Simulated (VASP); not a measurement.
The system is LaGa2.

```
La Ga
1.0
     4.24784    0.00000    0.00000
    -2.12392    3.67874    0.00000
     0.00000    0.00000    4.59940
La Ga
1 2
Direct
  0.00000 0.00000 0.00000
  0.33333 0.66667 0.50000
  0.66667 0.33333 0.50000
```

* Program: VASP 6.6.1
* Task: relaxation of cell and atoms
* Functional: PBEsol
* Potentials or basis: VASP PAW PBE potentials, release 64 (La, Ga_d)
* Cutoff: 600 eV
* k mesh: 12 × 12 × 10
* Occupations: gaussian, width 0.1 eV
* Spin: no spin polarisation

At the start: pressure -1.9 GPa; volume 23.96 Å³/atom.

Question: Where does the relaxation end?

Answer: Over 6 steps the energy falls by 17.0 meV/atom and the volume is 23.08 Å³/atom (-3.7 %); space group P6/mmm (No. 191, to 0.1 Å) before and after.

Step by step:
| step | energy change (eV) | largest force (eV/Å) | pressure (GPa) | volume (Å³) |
| --- | --- | --- | --- | --- |
| 1 | 0.0000 | 0.0000 | -1.92 | 71.87 |
| 2 | -0.0427 | 0.0000 | 0.70 | 68.90 |
| 3 | -0.0432 | 0.0000 | 0.99 | 68.60 |
| 4 | -0.0509 | 0.0000 | -0.18 | 69.39 |
| 5 | -0.0510 | 0.0000 | -0.08 | 69.32 |
| 6 | -0.0510 | 0.0000 | 0.00 | 69.23 |

Final structure:
```
La Ga
1.0
     4.27312    0.00000    0.00000
    -2.13656    3.70063    0.00000
     0.00000    0.00000    4.37780
La Ga
1 2
Direct
  0.00000 0.00000 0.00000
  0.33333 0.66667 0.50000
  0.66667 0.33333 0.50000
```

Caveat: the PAW data sets were made with another functional, which shifts forces and pressure a little.

Run time: the PBEsol cell relaxation behind this (3 atoms in its input) needed 14 min on one MPI rank of Intel Xeon Platinum 8488C (Sapphire Rapids). Launch command: `mpirun -np 1 vasp_std > vasp.out`. The host was shared with other jobs.
